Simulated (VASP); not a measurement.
# GaN (P6_3mc) in VASP: relaxation of cell and atoms with PBE

Aim: the relaxation of cell and atoms of GaN with PBE.

All numbers are computed with VASP 6.6.1; they aren't measurements. Logs are shortened: lines on timing, memory, paths and dates and some standing lists are left out, and cuts for length are marked.

### Step 1. The cell of the first run

The structure is hexagonal, space group P6_3mc (No. 186). The conventional cell has a = 3.189 Å, b = 3.189 Å, c = 5.192 Å, α = 90.00°, β = 90.00°, γ = 120.00°. Within 2.6 Å of Ga (site symmetry 3m) lie 4 N at 1.95 to 1.96 Å. N (site symmetry 3m) has 4 Ga at 1.95 to 1.96 Å within 2.6 Å.

### Step 2. Relaxation of cell and atoms, PBE

INCAR reads:

```
PREC     = Accurate       # precision mode
ENCUT    = 600            # plane-wave cutoff, eV
EDIFF    = 1E-6           # SCF threshold, eV
ISMEAR   = 0              # smearing method
SIGMA    = 0.02           # smearing width, eV
LREAL    = False          # projectors in reciprocal space
LASPH    = True           # aspherical terms in the spheres
NELM     = 60             # most SCF steps
ALGO     = Normal         # electronic algorithm
ISIF     = 3              # what is computed and relaxed
LWAVE    = False          # write WAVECAR
LCHARG   = False          # write CHGCAR
GGA      = PE             # functional
IBRION   = 2              # ionic algorithm
NSW      = 100            # ionic steps
EDIFFG   = -0.005         # ionic threshold
```

KPOINTS reads:

```
Automatic mesh
0
Gamma
  12 12 6
```

POSCAR reads:

```
GaN
1.0
    3.1889304000      0.0000000000      0.0000000000
   -1.5944652000      2.7616947400      0.0000000000
    0.0000000000      0.0000000000      5.1923572500
Ga N
2 2
Direct
    0.6666666700      0.3333333300      0.4990837100
    0.3333333300      0.6666666700      0.9990837100
    0.6666666700      0.3333333300      0.8759162900
    0.3333333300      0.6666666700      0.3759162900
```

Potentials or basis: VASP PAW PBE potentials, release 64 (Ga_d, N).

Run with:

```sh
> cat potpaw_PBE.64/Ga_d/POTCAR potpaw_PBE.64/N/POTCAR > POTCAR
> mpirun -np 1 vasp_std > vasp.out
```

OUTCAR:

```text
PREC = Accurate
   ENCUT = 600
   EDIFF = 1E-6
   ISMEAR = 0
   LREAL = False
   LASPH = True
   NELM = 60
   ISIF = 3
   GGA = PE
   IBRION = 2
   NSW = 100
   EDIFFG = -0.005

 ion  position               nearest neighbor table
   1  0.667  0.333  0.499-   4 1.95   4 1.95   4 1.95   3 1.96
   2  0.333  0.667  0.999-   3 1.95   3 1.95   3 1.95   4 1.96
   3  0.667  0.333  0.876-   2 1.95   2 1.95   2 1.95   1 1.96
   4  0.333  0.667  0.376-   1 1.95   1 1.95   1 1.95   2 1.96

  LATTYP: Found a hexagonal cell.
 ALAT       =     3.1889304000
 C/A-ratio  =     1.6282441442

  Lattice vectors:

 A1 = (   3.1889304000,   0.0000000000,   0.0000000000)
 A2 = (  -1.5944652000,   2.7616947400,   0.0000000000)
 A3 = (   0.0000000000,   0.0000000000,   5.1923572500)

Analysis of symmetry for initial positions (statically):
=====================================================================
 Subroutine PRICEL returns:
 Original cell was already a primitive cell.

 Routine SETGRP: Setting up the symmetry group for a
 hexagonal supercell.

 Subroutine GETGRP returns: Found 12 space group operations
 (whereof  6 operations were pure point group operations)
 out of a pool of 24 trial point group operations.

The static configuration has the point symmetry C_3v.
 The point group associated with its full space group is C_6v.

Analysis of symmetry for dynamics (positions and initial velocities):
=====================================================================
 Subroutine PRICEL returns:
 Original cell was already a primitive cell.

 Routine SETGRP: Setting up the symmetry group for a
 hexagonal supercell.

 Subroutine GETGRP returns: Found 12 space group operations
 (whereof  6 operations were pure point group operations)
 out of a pool of 24 trial point group operations.

The dynamic configuration has the point symmetry C_3v.
 The point group associated with its full space group is C_6v.

 Subroutine INISYM returns: Found 12 space group operations
 (whereof  6 operations are pure point group operations),
 and found     1 'primitive' translations

----------------------------------------------------------------------------------------

                                     Primitive cell

  volume of cell :      45.7283

  direct lattice vectors                    reciprocal lattice vectors
     3.188930400  0.000000000  0.000000000     0.313584768  0.181048250  0.000000000
    -1.594465200  2.761694740  0.000000000     0.000000000  0.362096500  0.000000000
     0.000000000  0.000000000  5.192357250     0.000000000  0.000000000  0.192590754

  length of vectors
     3.188930400  3.188930402  5.192357250     0.362096500  0.362096500  0.192590754

  position of ions in fractional coordinates (direct lattice)
     0.666666670  0.333333330  0.499083710
     0.333333330  0.666666670  0.999083710
     0.666666670  0.333333330  0.875916290
     0.333333330  0.666666670  0.375916290

  ion indices of the primitive-cell ions
   primitive index   ion index
                 1           1
                 2           2
                 3           3
                 4           4

----------------------------------------------------------------------------------------

 KPOINTS: Automatic mesh

Automatic generation of k-mesh.
 Grid dimensions read from file:
 generate k-points for:   12   12    6

 Generating k-lattice:

  Cartesian coordinates                     Fractional coordinates (reciprocal lattice)
     0.026132064  0.015087354  0.000000000     0.083333333  0.000000000  0.000000000
     0.000000000  0.030174708  0.000000000     0.000000000  0.083333333  0.000000000
     0.000000000  0.000000000  0.032098459     0.000000000  0.000000000  0.166666667

  Length of vectors
     0.030174708  0.030174708  0.032098459

  Shift w.r.t. Gamma in fractional coordinates (k-lattice)
     0.000000000  0.000000000  0.000000000

 Subroutine IBZKPT returns following result:
 ===========================================

 Found     76 irreducible k-points:

 Following reciprocal coordinates:
            Coordinates               Weight
  0.000000  0.000000  0.000000      1.000000
  0.083333  0.000000  0.000000      6.000000
  0.166667 -0.000000  0.000000      6.000000
  0.250000  0.000000  0.000000      6.000000
  0.333333  0.000000  0.000000      6.000000
  0.416667  0.000000  0.000000      6.000000
[... 16 lines left out ...]
  0.250000  0.000000  0.166667     12.000000
  0.333333  0.000000  0.166667     12.000000
 [... further k-points ...]
   k-points           NKPTS =     76   k-points in BZ     NKDIM =     76   number of bands    NBANDS=     22
   number of dos      NEDOS =    301   number of ions     NIONS =      4
   total plane-waves  NPLWV =  32928
   dimension x,y,z NGX =    28 NGY =   28 NGZ =   42
   dimension x,y,z NGXF=    56 NGYF=   56 NGZF=   84
   ions per type =               2   2
   NGX,Y,Z   is equivalent  to a cutoff of  14.60, 14.60, 13.45 a.u.
   NGXF,Y,Z  is equivalent  to a cutoff of  29.19, 29.19, 26.89 a.u.
 SYSTEM =  unknown system
   PREC   = accura    normal or accurate (medium, high low for compatibility)
   ISTART =      0    job   : 0-new  1-cont  2-samecut
   ICHARG =      2    charge: 1-file 2-atom 10-const
   ISPIN  =      1    spin polarized calculation?
   LNONCOLLINEAR =      F non collinear calculations
   LSORBIT =      F    spin-orbit coupling
   LASPH  =      T    aspherical Exc in radial PAW
   ENCUT  =  600.0 eV  44.10 Ry    6.64 a.u.   6.37  6.37 10.37*2*pi/ulx,y,z
   NELM   =     60;   NELMIN=  2; NELMDL= -5     # of ELM steps
   EDIFF  = 0.1E-05   stopping-criterion for ELM
   LREAL  =      F    real-space projection
   EDIFFG = -.5E-02   stopping-criterion for IOM
   NSW    =    100    number of steps for IOM
   IBRION =      2    ionic relax: 0-MD 1-quasi-New 2-CG
   NFREE  =      1    steps in history (QN), initial steepest desc. (CG)
   ISIF   =      3    stress and relaxation
   ISYM   =      2    0-nonsym 1-usesym 2-fastsym
   POTIM  = 0.5000    time-step for ionic-motion
   TEBEG  =    0.0;   TEEND  =   0.0 temperature during run
   PSTRESS=    0.0 pullay stress
   NELECT =      36.0000    total number of electrons
   NUPDOWN=      -1.0000    fix difference up-down
   EMIN   =  10.00;   EMAX   =-10.00  energy-range for DOS
   EFERMI =   0.00;   METHOD = LEGACY
   ISMEAR =     0;   SIGMA  =   0.02  broadening in eV -4-tet -1-fermi 0-gaus
   EFERMI_NEDOS =   21; number of points for ismear=-14 and -15
   IALGO  =     38    algorithm
   IMIX   =      4    mixing-type and parameters
     AMIX     =   0.40;   BMIX     =  1.00
     AMIX_MAG =   1.60;   BMIX_MAG =  1.00
  volume/ion in A,a.u.               =      11.43        77.15
  Fermi-wavevector in a.u.,A,eV,Ry     =   1.511636  2.856578 31.089905  2.285044
  Thomas-Fermi vector in A             =   2.621667
   LORBIT       =      0    0 simple, 1 ext, 2 COOP (PROOUT), +10 PAW based schemes
   GGA     = PE    functional components
   LHFCALC =     F    Hartree Fock is set to
   AEXX    =    0.0000 exact exchange contribution
   IVDW    =     0    specifies the selected vdW correction
   LEPSILON=     F    determine dielectric tensor
   LRPA    =     F    only Hartree local field effects (RPA)
 conjugate gradient relaxation of ions
 non-spin polarized calculation
 Gauss-broadening in eV      SIGMA  =   0.02
  energy-cutoff  :      600.00
  volume of cell :       45.73
 maximum number of plane-waves:      1550
 NGX is ok and might be reduce to    28
   NGX = 13   NGY = 13   NGZ = 21

--------------------------------------- Ionic step        1  -------------------------------------------

 number of electron      35.9999997 magnetization

 Free energy of the ion-electron system (eV)
  ---------------------------------------------------
  ext. energy  EPLUGINS =         0.00000000
  ---------------------------------------------------
  free energy    TOTEN  =       -24.30906874 eV

  energy without entropy =      -24.30906874  energy(sigma->0) =      -24.30906874

------------------------ aborting loop because EDIFF is reached ----------------------------------------

  FORCE on cell =-STRESS in cart. coord.  units (eV):
  Direction    XX          YY          ZZ          XY          YZ          ZX
  --------------------------------------------------------------------------------------
  -------------------------------------------------------------------------------------
  Total        1.4255736      1.4255736      1.4677446      0.0000000      0.0000000      0.0000000
  in kB       49.9476364     49.9476365     51.4251766      0.0000000      0.0000000      0.0000000
  external PRESSURE =      50.4401499 kB  Pullay stress =       0.0000000 kB
[... 213 lines left out ...]
  energy  without entropy=      -24.3290256303  energy(sigma->0) =      -24.32902563

--------------------------------------- Ionic step        7  -------------------------------------------

 number of electron      36.0000002 magnetization

 Free energy of the ion-electron system (eV)
  ---------------------------------------------------
  ext. energy  EPLUGINS =         0.00000000
  ---------------------------------------------------
  free energy    TOTEN  =       -24.32902809 eV

  energy without entropy =      -24.32902809  energy(sigma->0) =      -24.32902809

 E-fermi :   5.1248     XC(G=0): -11.5181

 val. band max:        5.0145209008   @ k =   0.0000   0.0000   0.0000
 cond. band min:       6.7344679601   @ k =   0.0000   0.0000   0.0000
 fundamental gap:      1.7199470593
 Fermi energy:         5.1248347182

 k-point     1 :       0.0000    0.0000    0.0000
  band No.  band energies     occupation
      1     -10.7257      2.00000
      2      -9.9006      2.00000
      3      -8.4065      2.00000
      4      -8.3921      2.00000
      5      -8.3921      2.00000
      6      -8.3362      2.00000
[... 574 lines left out ...]
      6      -8.2052      2.00000
[... 14 lines left out ...]
     21      11.9059      0.00000
     22      13.0863      0.00000

 [... further k-points ...]

------------------------ aborting loop because EDIFF is reached ----------------------------------------

  FORCE on cell =-STRESS in cart. coord.  units (eV):
  Direction    XX          YY          ZZ          XY          YZ          ZX
  --------------------------------------------------------------------------------------
  -------------------------------------------------------------------------------------
  Total       -0.0173005     -0.0173005      0.0067583      0.0000000      0.0000000      0.0000000
  in kB       -0.5896725     -0.5896725      0.2303506      0.0000000      0.0000000      0.0000000
  external PRESSURE =      -0.3163315 kB  Pullay stress =       0.0000000 kB
[... 19 lines left out ...]
  FREE ENERGIE OF THE ION-ELECTRON SYSTEM (eV)
  ---------------------------------------------------
  free  energy   TOTEN  =       -24.3290280906 eV

  energy  without entropy=      -24.3290280906  energy(sigma->0) =      -24.32902809

 reached required accuracy - stopping structural energy minimisation
```

It took 2.6 min on 1 thread of Intel Xeon 6975P-C (Granite Rapids), shared host; peak memory 0.24 GiB.

Results:

```yaml
Free_energy: -24.3290 eV
Relaxed_volume: 11.75 Å³/atom
Relaxed_cell: a = 3.218 Å, b = 3.218 Å, c = 5.242 Å, α = 90.00°, β = 90.00°, γ = 120.00°
Space_group_after_relaxing_to_0.05_Å: P6_3mc (No. 186)
Energy_gained_by_relaxing: 5.0 meV/atom
Ionic_steps: 7
Pressure_after_relaxing: 0.0 GPa
Band_gap_on_the_k_mesh: 1.72 eV, direct
```

Stress tensor (GPa, compression positive):
```
-0.06  0.00  0.00
 0.00 -0.06  0.00
 0.00  0.00  0.02
```

The path:
```csv
step,energy change (eV),largest force (eV/Å),pressure (GPa),volume (Å³)
1,0.0000,0.0058,5.04,45.73
2,-0.0062,0.0042,-3.78,48.15
3,-0.0200,0.0003,0.03,47.03
4,-0.0200,0.0002,-0.47,47.05
5,-0.0196,0.0039,0.70,46.84
6,-0.0200,0.0010,0.06,47.00
7,-0.0200,0.0011,-0.03,47.01
```

Final structure:
```yaml
crystal:
  lattice:
    - [3.21799, 0.00000, 0.00000]
    - [-1.60899, 2.78686, 0.00000]
    - [0.00000, 0.00000, 5.24153]
  atoms:
    - { symbol: Ga, position: [0.66667, 0.33333, 0.49911] }
    - { symbol: Ga, position: [0.33333, 0.66667, 0.99911] }
    - { symbol: N, position: [0.66667, 0.33333, 0.87589] }
    - { symbol: N, position: [0.33333, 0.66667, 0.37589] }
```

Expect the measured gap to be larger: semilocal functionals such as PBE lack the derivative discontinuity.
